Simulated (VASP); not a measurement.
# Be3Zn2Se5 (I-4m2) in VASP: notebook

Runs on Be3Zn2Se5. Level: PBE. Tasks: single point.

Everything below comes from runs of VASP 6.6.1. Logs are shortened: lines on timing, memory, paths and dates and some standing lists are left out, and cuts for length are marked.

## 1. The cell of the first run

The structure is tetragonal, space group I-4m2 (No. 119). Conventional cell: a = 3.789 Å, b = 3.789 Å, c = 26.793 Å, α = 90.00°, β = 90.00°, γ = 90.00°. Within 3.1 Å of Be (site symmetry -4m2) lie 4 Se at 2.32 Å. Within 3.1 Å of Be (site symmetry 2mm) lie 4 Se at 2.32 Å. Within 3.1 Å of Zn (site symmetry 2mm) lie 4 Se at 2.32 Å. Within 3.1 Å of Se (site symmetry 2mm) lie 2 Be at 2.32 Å and 2 Zn at 2.32 Å. Se (site symmetry 2mm) has 2 Be at 2.32 Å and 2 Zn at 2.32 Å within 3.1 Å. Se (site symmetry -4m2) has 4 Be at 2.32 Å within 3.1 Å.

## 2. Single point, PBE

The input, INCAR:

```
ALGO = Normal ; EDIFF = 1E-6
ENCUT = 520 ; GGA = PE
ISIF = 2 ; ISMEAR = 0
LASPH = T ; LCHARG = T
LELF = T ; LREAL = F
LVHAR = T ; LWAVE = F
NBANDS = 41 ; NELM = 80
PREC = Accurate ; SIGMA = 0.1
```

The input, KPOINTS:

```
k-points
0
Gamma
  6 6 6
```

The input, POSCAR:

```
Be3Zn2Se5
1.0
   -1.8945352600      1.8945352600     13.3963873300
    1.8945352600     -1.8945352600     13.3963873300
    1.8945352600      1.8945352600    -13.3963873300
Be Zn Se
3 2 5
Direct
    0.5000000000      0.5000000000      0.0000000000
    0.7000000000      0.7000000000      0.0000000000
    0.3000000000      0.3000000000      0.0000000000
    0.9000000000      0.9000000000      0.0000000000
    0.1000000000      0.1000000000      0.0000000000
    0.4500000000      0.9500000000      0.5000000000
    0.0500000000      0.5500000000      0.5000000000
    0.6500000000      0.1500000000      0.5000000000
    0.2500000000      0.7500000000      0.5000000000
    0.8500000000      0.3500000000      0.5000000000
```

Potentials or basis: VASP PAW PBE potentials, release 64 (Be, Zn, Se).

The run is started by

```bash
$ cat potpaw_PBE.64/Be/POTCAR potpaw_PBE.64/Zn/POTCAR potpaw_PBE.64/Se/POTCAR > POTCAR
$ mpirun -np 1 vasp_std > vasp.out
```

OUTCAR:

```text
EDIFF = 1E-6
   ENCUT = 520
   GGA = PE
   ISIF = 2
   ISMEAR = 0
   LASPH = T
   LREAL = F
   NELM = 80
   PREC = Accurate

 ion  position               nearest neighbor table
   1  0.500  0.500  0.000-   7 2.32   6 2.32   7 2.32   6 2.32
   2  0.700  0.700  0.000-   9 2.32   9 2.32   8 2.32   8 2.32
   3  0.300  0.300  0.000-   9 2.32   9 2.32  10 2.32  10 2.32
   4  0.900  0.900  0.000-  10 2.32  10 2.32   6 2.32   6 2.32
   5  0.100  0.100  0.000-   8 2.32   8 2.32   7 2.32   7 2.32
   6  0.450  0.950  0.500-   1 2.32   1 2.32   4 2.32   4 2.32
   7  0.050  0.550  0.500-   1 2.32   1 2.32   5 2.32   5 2.32
   8  0.650  0.150  0.500-   5 2.32   5 2.32   2 2.32   2 2.32
   9  0.250  0.750  0.500-   3 2.32   2 2.32   3 2.32   2 2.32
  10  0.850  0.350  0.500-   4 2.32   4 2.32   3 2.32   3 2.32

  LATTYP: Found a body centered tetragonal cell.
 ALAT       =     3.7890705200
 C/A-ratio  =     7.0710678301

  Lattice vectors:

 A1 = (  -1.8945352600,   1.8945352600,  13.3963873300)
 A2 = (   1.8945352600,  -1.8945352600,  13.3963873300)
 A3 = (   1.8945352600,   1.8945352600, -13.3963873300)

Analysis of symmetry for initial positions (statically):
=====================================================================
 Subroutine PRICEL returns:
 Original cell was already a primitive cell.

 Routine SETGRP: Setting up the symmetry group for a
 body centered tetragonal supercell.

 Subroutine GETGRP returns: Found  8 space group operations
 (whereof  8 operations were pure point group operations)
 out of a pool of 16 trial point group operations.

The static configuration has the point symmetry D_2d.

Analysis of symmetry for dynamics (positions and initial velocities):
=====================================================================
 Subroutine PRICEL returns:
 Original cell was already a primitive cell.

 Routine SETGRP: Setting up the symmetry group for a
 body centered tetragonal supercell.

 Subroutine GETGRP returns: Found  8 space group operations
 (whereof  8 operations were pure point group operations)
 out of a pool of 16 trial point group operations.

The dynamic configuration has the point symmetry D_2d.

 Subroutine INISYM returns: Found  8 space group operations
 (whereof  8 operations are pure point group operations),
 and found     1 'primitive' translations

----------------------------------------------------------------------------------------

                                     Primitive cell

  volume of cell :     192.3327

  direct lattice vectors                    reciprocal lattice vectors
    -1.894535260  1.894535260 13.396387330     0.000000000  0.263916967  0.037323495
     1.894535260 -1.894535260 13.396387330     0.263916967  0.000000000  0.037323495
     1.894535260  1.894535260-13.396387330     0.263916967  0.263916967  0.000000000

  length of vectors
    13.661688080 13.661688080 13.661688080     0.266543071  0.266543071  0.373234954

  position of ions in fractional coordinates (direct lattice)
     0.500000000  0.500000000  0.000000000
     0.700000000  0.700000000  0.000000000
     0.300000000  0.300000000  0.000000000
     0.900000000  0.900000000  0.000000000
     0.100000000  0.100000000  0.000000000
     0.450000000  0.950000000  0.500000000
     0.050000000  0.550000000  0.500000000
     0.650000000  0.150000000  0.500000000
     0.250000000  0.750000000  0.500000000
     0.850000000  0.350000000  0.500000000

  ion indices of the primitive-cell ions
   primitive index   ion index
                 1           1
                 2           2
                 3           3
                 4           4
                 5           5
                 6           6
                 7           7
                 8           8
                 9           9
                10          10

----------------------------------------------------------------------------------------

 KPOINTS: k-points

Automatic generation of k-mesh.
 Grid dimensions read from file:
 generate k-points for:    6    6    6

 Generating k-lattice:

  Cartesian coordinates                     Fractional coordinates (reciprocal lattice)
     0.000000000  0.043986161  0.006220583     0.166666667 -0.000000000  0.000000000
     0.043986161  0.000000000  0.006220583    -0.000000000  0.166666667  0.000000000
     0.043986161  0.043986161  0.000000000     0.000000000  0.000000000  0.166666667

  Length of vectors
     0.044423845  0.044423845  0.062205826

  Shift w.r.t. Gamma in fractional coordinates (k-lattice)
     0.000000000  0.000000000  0.000000000

 Subroutine IBZKPT returns following result:
 ===========================================

 Found     30 irreducible k-points:

 Following reciprocal coordinates:
            Coordinates               Weight
  0.000000  0.000000  0.000000      1.000000
  0.166667 -0.000000  0.000000      8.000000
  0.333333  0.000000  0.000000      8.000000
  0.500000 -0.000000  0.000000      4.000000
  0.166667  0.166667  0.000000      8.000000
  0.333333  0.166667  0.000000     16.000000
[... 16 lines left out ...]
 -0.333333 -0.333333  0.166667      8.000000
 -0.166667 -0.333333  0.166667      8.000000
 [... further k-points ...]
   k-points           NKPTS =     30   k-points in BZ     NKDIM =     30   number of bands    NBANDS=     41
   number of dos      NEDOS =    301   number of ions     NIONS =     10
   total plane-waves  NPLWV = ******
   dimension x,y,z NGX =   108 NGY =  108 NGZ =  108
   dimension x,y,z NGXF=   216 NGYF=  216 NGZF=  216
   ions per type =               3   2   5
   NGX,Y,Z   is equivalent  to a cutoff of  13.14, 13.14, 13.14 a.u.
   NGXF,Y,Z  is equivalent  to a cutoff of  26.28, 26.28, 26.28 a.u.
 SYSTEM =  unknown system
   PREC   = accura    normal or accurate (medium, high low for compatibility)
   ISTART =      0    job   : 0-new  1-cont  2-samecut
   ICHARG =      2    charge: 1-file 2-atom 10-const
   ISPIN  =      1    spin polarized calculation?
   LNONCOLLINEAR =      F non collinear calculations
   LSORBIT =      F    spin-orbit coupling
   LASPH  =      T    aspherical Exc in radial PAW
   ENCUT  =  520.0 eV  38.22 Ry    6.18 a.u.  25.40 25.40 25.40*2*pi/ulx,y,z
   NELM   =     80;   NELMIN=  2; NELMDL= -5     # of ELM steps
   EDIFF  = 0.1E-05   stopping-criterion for ELM
   LREAL  =      F    real-space projection
   EDIFFG = 0.1E-04   stopping-criterion for IOM
   NSW    =      0    number of steps for IOM
   IBRION =     -1    ionic relax: 0-MD 1-quasi-New 2-CG
   NFREE  =      0    steps in history (QN), initial steepest desc. (CG)
   ISIF   =      2    stress and relaxation
   ISYM   =      2    0-nonsym 1-usesym 2-fastsym
   POTIM  = 0.5000    time-step for ionic-motion
   TEBEG  =    0.0;   TEEND  =   0.0 temperature during run
   PSTRESS=    0.0 pullay stress
   NELECT =      60.0000    total number of electrons
   NUPDOWN=      -1.0000    fix difference up-down
   EMIN   =  10.00;   EMAX   =-10.00  energy-range for DOS
   EFERMI =   0.00;   METHOD = LEGACY
   ISMEAR =     0;   SIGMA  =   0.10  broadening in eV -4-tet -1-fermi 0-gaus
   EFERMI_NEDOS =   21; number of points for ismear=-14 and -15
   IALGO  =     38    algorithm
   IMIX   =      4    mixing-type and parameters
     AMIX     =   0.40;   BMIX     =  1.00
     AMIX_MAG =   1.60;   BMIX_MAG =  1.00
  volume/ion in A,a.u.               =      19.23       129.79
  Fermi-wavevector in a.u.,A,eV,Ry     =   1.110301  2.098165 16.772843  1.232769
  Thomas-Fermi vector in A             =   2.246851
   LORBIT       =      0    0 simple, 1 ext, 2 COOP (PROOUT), +10 PAW based schemes
   GGA     = PE    functional components
   LHFCALC =     F    Hartree Fock is set to
   AEXX    =    0.0000 exact exchange contribution
   IVDW    =     0    specifies the selected vdW correction
   LEPSILON=     F    determine dielectric tensor
   LRPA    =     F    only Hartree local field effects (RPA)
 non-spin polarized calculation
 Gauss-broadening in eV      SIGMA  =   0.10
  energy-cutoff  :      520.00
  volume of cell :      192.33
 maximum number of plane-waves:      5206
 NGX is ok and might be reduce to   108

 number of electron      60.0000005 magnetization

 Free energy of the ion-electron system (eV)
  ---------------------------------------------------
  ext. energy  EPLUGINS =         0.00000000
  ---------------------------------------------------
  free energy    TOTEN  =       -37.57705690 eV

  energy without entropy =      -37.57705690  energy(sigma->0) =      -37.57705690

 E-fermi :   3.1356     XC(G=0):  -9.4105

 val. band max:        2.6886526704   @ k =   0.0000   0.0000   0.0000
 cond. band min:       5.3389083701   @ k =   0.5000   0.5000   0.5000
 fundamental gap:      2.6502556997
 Fermi energy:         3.1355587664

 k-point     1 :       0.0000    0.0000    0.0000
  band No.  band energies     occupation
      1     -11.0428      2.00000
      2     -10.7158      2.00000
      3     -10.4436      2.00000
      4      -9.7967      2.00000
      5      -9.6426      2.00000
      6      -4.1183      2.00000
[... 33 lines left out ...]
     40       7.7824      0.00000
     41       7.8039      0.00000

 k-point     2 :       0.1667   -0.0000    0.0000
  band No.  band energies     occupation
      1     -10.8871      2.00000
      2     -10.5985      2.00000
      3     -10.3202      2.00000
      4      -9.7881      2.00000
      5      -9.6008      2.00000
      6      -4.1206      2.00000
[... 957 lines left out ...]
     40       8.5217      0.00000
     41       8.9514      0.00000

 k-point    24 :      -0.1667   -0.3333    0.1667
  band No.  band energies     occupation
      1     -10.8696      2.00000
      2     -10.6573      2.00000
      3     -10.2347      2.00000
      4      -9.8726      2.00000
      5      -9.5604      2.00000
      6      -4.1203      2.00000
[... 33 lines left out ...]
     40       8.1839      0.00000
     41       8.3552      0.00000

 [... further k-points ...]

------------------------ aborting loop because EDIFF is reached ----------------------------------------

  FORCE on cell =-STRESS in cart. coord.  units (eV):
  Direction    XX          YY          ZZ          XY          YZ          ZX
  --------------------------------------------------------------------------------------
  -------------------------------------------------------------------------------------
  Total        4.4332291      4.4332291      4.3302795      0.0000000      0.0000000      0.0000000
  in kB       36.9298619     36.9298619     36.0722670      0.0000000      0.0000000      0.0000000
  external PRESSURE =      36.6439970 kB  Pullay stress =       0.0000000 kB

 VOLUME and BASIS-vectors are now :
 -----------------------------------------------------------------------------
  energy-cutoff  :      520.00
  volume of cell :      192.33
      direct lattice vectors                 reciprocal lattice vectors
    -1.894535260  1.894535260 13.396387330     0.000000000  0.263916967  0.037323495
     1.894535260 -1.894535260 13.396387330     0.263916967  0.000000000  0.037323495
     1.894535260  1.894535260-13.396387330     0.263916967  0.263916967  0.000000000

 POSITION                                       TOTAL-FORCE (eV/Angst)
 -----------------------------------------------------------------------------------
      0.00000      0.00000     13.39639        -0.000000      0.000000     -0.000000
      0.00000      0.00000     18.75494        -0.000000      0.000000      0.055870
      0.00000      0.00000      8.03783        -0.000000      0.000000     -0.055870
      0.00000      0.00000     24.11350        -0.000000      0.000000      0.002135
      0.00000      0.00000      2.67928        -0.000000      0.000000     -0.002135
      1.89454      0.00000     12.05675         0.000000     -0.000000      2.060133
      1.89454      0.00000      1.33964         0.000000     -0.000000     -2.060133
      0.00000      1.89454      4.01892        -0.000000      0.000000      2.068446
      1.89454     -0.00000      6.69819        -0.000000      0.000000     -0.000000
      0.00000      1.89454      9.37747        -0.000000      0.000000     -2.068446
 -----------------------------------------------------------------------------------
    total drift:                                0.000001     -0.000001      0.000000

  FREE ENERGIE OF THE ION-ELECTRON SYSTEM (eV)
  ---------------------------------------------------
  free  energy   TOTEN  =       -37.5770569036 eV

  energy  without entropy=      -37.5770569036  energy(sigma->0) =      -37.57705690
```

Wall time 73 min (1 thread of AMD EPYC 7R13, shared host); peak memory 2 GiB.

Results:

```
Free energy            : -37.5771 eV
Pressure               : 3.7 GPa
Largest force          : 2.068 eV/Å
Band gap on the k mesh : 2.65 eV (least direct gap 2.77 eV)
```

Forces on the atoms (eV/Å):
```
Be   0.000  0.000  0.000
Be   0.000  0.000  0.056
Be   0.000  0.000 -0.056
Zn   0.000  0.000  0.002
Zn   0.000  0.000 -0.002
Se   0.000  0.000  2.060
Se   0.000  0.000 -2.060
Se   0.000  0.000  2.068
Se   0.000  0.000  0.000
Se   0.000  0.000 -2.068
```

Stress tensor (GPa, compression positive):
```
3.69 0.00 0.00
0.00 3.69 0.00
0.00 0.00 3.61
```

Levels at points of the mesh, in eV from the valence-band top:
| k point | band 26 | band 27 | band 28 | band 29 | band 30 | band 31 | band 32 | band 33 | band 34 | band 35 |
| --- | --- | --- | --- | --- | --- | --- | --- | --- | --- | --- |
| (0.00, 0.00, 0.00) | -0.94 | -0.94 | -0.03 | 0.00 | 0.00 | 2.79 | 2.84 | 2.88 | 3.75 | 4.06 |
| (0.50, 0.00, 0.00) | -1.26 | -1.24 | -1.01 | -0.82 | -0.78 | 3.40 | 3.96 | 4.04 | 4.49 | 4.74 |
| (0.50, 0.50, 0.00) | -2.81 | -2.76 | -2.75 | -2.54 | -2.48 | 2.67 | 3.33 | 3.41 | 3.81 | 4.47 |
| (0.50, 0.50, 0.50) | -0.76 | -0.43 | -0.43 | -0.29 | -0.29 | 2.65 | 3.16 | 3.47 | 3.66 | 3.83 |

Caveat: the cell stands under pressure; forces of over 1 eV/Å act on the atoms, so gaps and moduli don't describe the material at rest. A k mesh can miss the band edges.

## 3. Single point, PBE

This run uses another cell than the first one, of 19.70 Å³/atom.

The input, INCAR:

```
ALGO = Normal ; EDIFF = 1E-7
ENCUT = 520 ; GGA = PE
ISIF = 2 ; ISMEAR = 0
LASPH = True ; LCHARG = False
LREAL = False ; LWAVE = False
NBANDS = 41 ; NELM = 60
PREC = Accurate ; SIGMA = 0.1
```

KPOINTS is that of step 2.

The input, POSCAR:

```
Be3Zn2Se5
1.0
   -1.9004528772      1.9004528772     13.6381444784
    1.9004528772     -1.9004528772     13.6381444784
    1.9004528772      1.9004528772    -13.6381444784
Be Zn Se
3 2 5
Direct
    0.5000000000      0.5000000000      0.0000000000
    0.7038417478      0.7038417478      0.0000000000
    0.2961582522      0.2961582522      0.0000000000
    0.8979783125      0.8979783125      0.0000000000
    0.1020216875      0.1020216875      0.0000000000
    0.4545601049      0.9545601049      0.5000000000
    0.0454398951      0.5454398951      0.5000000000
    0.6585661522      0.1585661522      0.5000000000
    0.2500000000      0.7500000000      0.5000000000
    0.8414338478      0.3414338478      0.5000000000
```

Potentials or basis: VASP PAW PBE potentials, release 64 (Be, Zn, Se).

The run is started by

```bash
$ cat potpaw_PBE.64/Be/POTCAR potpaw_PBE.64/Zn/POTCAR potpaw_PBE.64/Se/POTCAR > POTCAR
$ mpirun -np 1 vasp_std > vasp.out
```

Run time: 73 min. Hardware: 1 thread of AMD EPYC 7R13, shared host; peak memory 2 GiB.

Results (log left out):

```
Free energy            : -38.3431 eV
Pressure               : 0.2 GPa
Largest force          : 0.007 eV/Å
Band gap on the k mesh : 2.47 eV
```

Forces in eV/Å, atoms in the order of the input:
```
Be   0.000  0.000  0.000
Be   0.000  0.000  0.002
Be   0.000  0.000 -0.002
Zn   0.000  0.000  0.002
Zn   0.000  0.000 -0.002
Se   0.000  0.000  0.007
Se   0.000  0.000 -0.007
Se   0.000  0.000  0.005
Se   0.000  0.000  0.000
Se   0.000  0.000 -0.005
```

Levels at points of the mesh, in eV from the valence-band top:
```
           k point  band 26  band 27  band 28  band 29  band 30  band 31  band 32  band 33  band 34  band 35
(0.00, 0.00, 0.00)    -0.72    -0.72    -0.29     0.00     0.00     2.47     2.74     2.99     3.72     4.05
(0.50, 0.00, 0.00)    -1.51    -1.50    -1.07    -0.54    -0.50     3.04     3.84     3.86     4.35     4.61
(0.50, 0.50, 0.00)    -2.74    -2.66    -2.63    -2.41    -2.36     2.71     3.19     3.38     3.39     4.20
(0.50, 0.50, 0.50)    -1.07    -0.38    -0.38    -0.24    -0.24     2.65     3.05     3.22     3.58     3.64
```
